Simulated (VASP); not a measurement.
# AlNi (P4mm) in VASP: single point with PBEsol

Aim: the single point of AlNi with PBEsol.

Program: VASP 6.6.1. These are calculated values, not measurements. Logs are shortened: lines on timing, memory, paths and dates and some standing lists are left out, and cuts for length are marked.

### 1 The cell of the first run

The structure is tetragonal, space group P4mm (No. 99). Conventional cell: a = 2.933 Å, b = 2.933 Å, c = 2.933 Å, α = 90.00°, β = 90.00°, γ = 90.00°. Within 3.2 Å of Al (site symmetry 4mm) lie 8 Ni at 2.46 to 2.63 Å and 6 Al at 2.93 Å. Ni (site symmetry 4mm) has 8 Al at 2.46 to 2.63 Å and 6 Ni at 2.93 Å within 3.2 Å.

### 2 Single point, PBEsol

INCAR reads:

```
SYSTEM = AlNi
PREC = Accurate
ENCUT = 600
EDIFF = 1E-6
ISMEAR = 0
SIGMA = 0.15
LREAL = .False.
LASPH = .True.
NELM = 120
ALGO = Normal
ISIF = 2
LWAVE = .False.
LCHARG = .False.
GGA = PS
NBANDS = 14
GGA_COMPAT = .False.
```

KPOINTS reads:

```
regular mesh
0
Gamma
  16 16 16
  0 0 0
```

POSCAR reads:

```
AlNi
1.0
    2.9333689589      0.0000000000      0.0000000000
    0.0000000000      2.9333689589      0.0000000000
    0.0000000000      0.0000000000      2.9333689589
Al Ni
1 1
Direct
    0.0000000000      0.0000000000     -0.0331956196
    0.5000000000      0.5000000000      0.5152601295
```

Potentials or basis: VASP PAW PBE potentials, release 64 (Al, Ni).

On the command line:

```sh
> cat potpaw_PBE.64/Al/POTCAR potpaw_PBE.64/Ni/POTCAR > POTCAR
> mpirun -np 1 vasp_std > vasp.out
```

OUTCAR:

```text
SYSTEM = AlNi
   PREC = Accurate
   ENCUT = 600
   EDIFF = 1E-6
   ISMEAR = 0
   LREAL = .False.
   LASPH = .True.
   NELM = 120
   ISIF = 2
   GGA = PS

 ion  position               nearest neighbor table
   1  0.000  0.000  0.967-   2 2.46   2 2.46   2 2.46   2 2.46   2 2.63   2 2.63   2 2.63   2 2.63

   2  0.500  0.500  0.515-   1 2.46   1 2.46   1 2.46   1 2.46   1 2.63   1 2.63   1 2.63   1 2.63

  LATTYP: Found a simple cubic cell.
 ALAT       =     2.9333689589

  Lattice vectors:

 A1 = (   2.9333689589,   0.0000000000,   0.0000000000)
 A2 = (   0.0000000000,   2.9333689589,   0.0000000000)
 A3 = (   0.0000000000,   0.0000000000,   2.9333689589)

Analysis of symmetry for initial positions (statically):
=====================================================================
 Subroutine PRICEL returns:
 Original cell was already a primitive cell.

 Routine SETGRP: Setting up the symmetry group for a
 simple cubic supercell.

 Subroutine GETGRP returns: Found  8 space group operations
 (whereof  8 operations were pure point group operations)
 out of a pool of 48 trial point group operations.

The static configuration has the point symmetry C_4v.

Analysis of symmetry for dynamics (positions and initial velocities):
=====================================================================
 Subroutine PRICEL returns:
 Original cell was already a primitive cell.

 Routine SETGRP: Setting up the symmetry group for a
 simple cubic supercell.

 Subroutine GETGRP returns: Found  8 space group operations
 (whereof  8 operations were pure point group operations)
 out of a pool of 48 trial point group operations.

The dynamic configuration has the point symmetry C_4v.

 Subroutine INISYM returns: Found  8 space group operations
 (whereof  8 operations are pure point group operations),
 and found     1 'primitive' translations

----------------------------------------------------------------------------------------

                                     Primitive cell

  volume of cell :      25.2406

  direct lattice vectors                    reciprocal lattice vectors
     2.933368959  0.000000000  0.000000000     0.340904951  0.000000000  0.000000000
     0.000000000  2.933368959  0.000000000     0.000000000  0.340904951  0.000000000
     0.000000000  0.000000000  2.933368959     0.000000000  0.000000000  0.340904951

  length of vectors
     2.933368959  2.933368959  2.933368959     0.340904951  0.340904951  0.340904951

  position of ions in fractional coordinates (direct lattice)
     0.000000000  0.000000000  0.966804380
     0.500000000  0.500000000  0.515260129

  ion indices of the primitive-cell ions
   primitive index   ion index
                 1           1
                 2           2

----------------------------------------------------------------------------------------

 KPOINTS: regular mesh

Automatic generation of k-mesh.
 Grid dimensions read from file:
 generate k-points for:   16   16   16

 Generating k-lattice:

  Cartesian coordinates                     Fractional coordinates (reciprocal lattice)
     0.021306559  0.000000000  0.000000000     0.062500000  0.000000000  0.000000000
     0.000000000  0.021306559  0.000000000     0.000000000  0.062500000  0.000000000
     0.000000000  0.000000000  0.021306559     0.000000000  0.000000000  0.062500000

  Length of vectors
     0.021306559  0.021306559  0.021306559

  Shift w.r.t. Gamma in fractional coordinates (k-lattice)
     0.000000000  0.000000000  0.000000000

 Subroutine IBZKPT returns following result:
 ===========================================

 Found    405 irreducible k-points:

 Following reciprocal coordinates:
            Coordinates               Weight
  0.000000  0.000000  0.000000      1.000000
  0.062500  0.000000  0.000000      4.000000
  0.000000  0.000000  0.062500      2.000000
  0.125000  0.000000  0.000000      4.000000
  0.000000  0.000000  0.125000      2.000000
  0.187500  0.000000  0.000000      4.000000
[... 16 lines left out ...]
  0.187500  0.062500  0.000000      8.000000
  0.000000  0.187500  0.062500      8.000000
 [... further k-points ...]
   k-points           NKPTS =    405   k-points in BZ     NKDIM =    405   number of bands    NBANDS=     14
   number of dos      NEDOS =    301   number of ions     NIONS =      2
   total plane-waves  NPLWV =  13824
   dimension x,y,z NGX =    24 NGY =   24 NGZ =   24
   dimension x,y,z NGXF=    48 NGYF=   48 NGZF=   48
   ions per type =               1   1
   NGX,Y,Z   is equivalent  to a cutoff of  13.60, 13.60, 13.60 a.u.
   NGXF,Y,Z  is equivalent  to a cutoff of  27.20, 27.20, 27.20 a.u.
 SYSTEM =  AlNi
   PREC   = accura    normal or accurate (medium, high low for compatibility)
   ISTART =      0    job   : 0-new  1-cont  2-samecut
   ICHARG =      2    charge: 1-file 2-atom 10-const
   ISPIN  =      1    spin polarized calculation?
   LNONCOLLINEAR =      F non collinear calculations
   LSORBIT =      F    spin-orbit coupling
   LASPH  =      T    aspherical Exc in radial PAW
   ENCUT  =  600.0 eV  44.10 Ry    6.64 a.u.   5.86  5.86  5.86*2*pi/ulx,y,z
   NELM   =    120;   NELMIN=  2; NELMDL= -5     # of ELM steps
   EDIFF  = 0.1E-05   stopping-criterion for ELM
   LREAL  =      F    real-space projection
   EDIFFG = 0.1E-04   stopping-criterion for IOM
   NSW    =      0    number of steps for IOM
   IBRION =     -1    ionic relax: 0-MD 1-quasi-New 2-CG
   NFREE  =      0    steps in history (QN), initial steepest desc. (CG)
   ISIF   =      2    stress and relaxation
   ISYM   =      2    0-nonsym 1-usesym 2-fastsym
   POTIM  = 0.5000    time-step for ionic-motion
   TEBEG  =    0.0;   TEEND  =   0.0 temperature during run
   PSTRESS=    0.0 pullay stress
   NELECT =      13.0000    total number of electrons
   NUPDOWN=      -1.0000    fix difference up-down
   EMIN   =  10.00;   EMAX   =-10.00  energy-range for DOS
   EFERMI =   0.00;   METHOD = LEGACY
   ISMEAR =     0;   SIGMA  =   0.15  broadening in eV -4-tet -1-fermi 0-gaus
   EFERMI_NEDOS =   21; number of points for ismear=-14 and -15
   IALGO  =     38    algorithm
   IMIX   =      4    mixing-type and parameters
     AMIX     =   0.40;   BMIX     =  1.00
     AMIX_MAG =   1.60;   BMIX_MAG =  1.00
  volume/ion in A,a.u.               =      12.62        85.17
  Fermi-wavevector in a.u.,A,eV,Ry     =   1.312268  2.479827 23.429882  1.722048
  Thomas-Fermi vector in A             =   2.442672
   LORBIT       =      0    0 simple, 1 ext, 2 COOP (PROOUT), +10 PAW based schemes
   GGA     = PS    functional components
   LHFCALC =     F    Hartree Fock is set to
   AEXX    =    0.0000 exact exchange contribution
   IVDW    =     0    specifies the selected vdW correction
   LEPSILON=     F    determine dielectric tensor
   LRPA    =     F    only Hartree local field effects (RPA)
 non-spin polarized calculation
 Gauss-broadening in eV      SIGMA  =   0.15
  energy-cutoff  :      600.00
  volume of cell :       25.24
 maximum number of plane-waves:       865
 NGX is ok and might be reduce to    24

 number of electron      13.0000000 magnetization

 Free energy of the ion-electron system (eV)
  ---------------------------------------------------
  ext. energy  EPLUGINS =         0.00000000
  ---------------------------------------------------
  free energy    TOTEN  =       -11.48167558 eV

  energy without entropy =      -11.47252537  energy(sigma->0) =      -11.47710047

 E-fermi :   9.2017     XC(G=0): -11.9015

 val. band max:        9.1934231557   @ k =   0.3125   0.0000   0.0000
 cond. band min:       9.2020028336   @ k =   0.1250   0.3750   0.3125
 fundamental gap:      0.0085796779
 Fermi energy:         9.2016557132

 k-point     1 :       0.0000    0.0000    0.0000
  band No.  band energies     occupation
      1      -1.5383      2.00000
      2       6.1874      2.00000
      3       6.2049      2.00000
      4       7.7394      2.00000
      5       7.7570      2.00000
      6       7.7570      2.00000
      7      14.4801      0.00000
      8      14.4801      0.00000
      9      14.5033      0.00000
     10      17.1923      0.00000
     11      17.1962      0.00000
     12      21.8713      0.00000
     13      29.3258      0.00000
     14      29.3772      0.00000

 k-point     2 :       0.0625    0.0000    0.0000
  band No.  band energies     occupation
      1      -1.4690      2.00000
      2       6.1846      2.00000
      3       6.2180      2.00000
      4       7.7089      2.00000
      5       7.7281      2.00000
      6       7.7609      2.00000
      7      13.7124      0.00000
      8      14.5719      0.00000
      9      14.6174      0.00000
     10      17.2005      0.00000
     11      17.8525      0.00000
     12      22.1293      0.00000
     13      28.5595      0.00000
     14      28.6285      0.00000

 k-point     3 :       0.0000    0.0000    0.0625
  band No.  band energies     occupation
      1      -1.4691      2.00000
      2       6.1994      2.00000
      3       6.2028      2.00000
      4       7.7279      2.00000
      5       7.7279      2.00000
      6       7.7424      2.00000
      7      13.7440      0.00000
      8      14.5712      0.00000
      9      14.5712      0.00000
     10      17.2040      0.00000
     11      17.8727      0.00000
     12      22.1206      0.00000
     13      28.5415      0.00000
     14      28.5415      0.00000
[... 324 lines left out ...]
 k-point    23 :       0.1875    0.0625    0.0000
  band No.  band energies     occupation
      1      -0.8506      2.00000
      2       6.0779      2.00000
      3       6.3293      2.00000
      4       7.4719      2.00000
      5       7.5377      2.00000
      6       7.7560      2.00000
      7      11.1227      0.00000
      8      14.4434      0.00000
      9      15.4309      0.00000
     10      17.7420      0.00000
     11      20.0685      0.00000
     12      24.4055      0.00000
     13      24.7966      0.00000
     14      25.8132      0.00000

 k-point    24 :       0.0000    0.1875    0.0625
  band No.  band energies     occupation
      1      -0.8507      2.00000
      2       6.0779      2.00000
      3       6.3289      2.00000
      4       7.4962      2.00000
      5       7.5138      2.00000
      6       7.7560      2.00000
      7      11.1205      0.00000
      8      14.4922      0.00000
      9      15.3572      0.00000
     10      17.7825      0.00000
     11      20.0542      0.00000
     12      24.2696      0.00000
     13      25.0458      0.00000
     14      25.7039      0.00000

 [... further k-points ...]

------------------------ aborting loop because EDIFF is reached ----------------------------------------

  FORCE on cell =-STRESS in cart. coord.  units (eV):
  Direction    XX          YY          ZZ          XY          YZ          ZX
  --------------------------------------------------------------------------------------
  -------------------------------------------------------------------------------------
  Total       -1.4838291     -1.4838291     -1.5824898      0.0000000      0.0000000      0.0000000
  in kB      -94.1877411    -94.1877411   -100.4503425      0.0000000      0.0000000      0.0000000
  external PRESSURE =     -96.2752749 kB  Pullay stress =       0.0000000 kB

 VOLUME and BASIS-vectors are now :
 -----------------------------------------------------------------------------
  energy-cutoff  :      600.00
  volume of cell :       25.24
      direct lattice vectors                 reciprocal lattice vectors
     2.933368959  0.000000000  0.000000000     0.340904951  0.000000000  0.000000000
     0.000000000  2.933368959  0.000000000     0.000000000  0.340904951  0.000000000
     0.000000000  0.000000000  2.933368959     0.000000000  0.000000000  0.340904951

 POSITION                                       TOTAL-FORCE (eV/Angst)
 -----------------------------------------------------------------------------------
      0.00000      0.00000      2.83599         0.000000      0.000000      0.653034
      1.46668      1.46668      1.51145        -0.000000      0.000000     -0.653034
 -----------------------------------------------------------------------------------
    total drift:                                0.000000     -0.000000     -0.000607

  FREE ENERGIE OF THE ION-ELECTRON SYSTEM (eV)
  ---------------------------------------------------
  free  energy   TOTEN  =       -11.4816755778 eV

  energy  without entropy=      -11.4725253709  energy(sigma->0) =      -11.47710047
```

It took 74 s on 1 thread of Intel Xeon 8481C, shared host; peak memory 0.29 GiB.

What came out:

```
Free energy            : -11.4817 eV
Pressure               : -9.6 GPa
Largest force          : 0.653 eV/Å
Band gap on the k mesh : zero (an odd number of electrons rules out a gap without spin polarisation)
```

Forces on the atoms (eV/Å):
```
Al   0.000  0.000  0.653
Ni   0.000  0.000 -0.653
```

Stress tensor (GPa, compression positive):
```
 -9.42   0.00   0.00
  0.00  -9.42   0.00
  0.00   0.00 -10.05
```

Caveat: the cell stands under tension; the PAW data sets were made with another functional, which shifts forces and pressure a little.
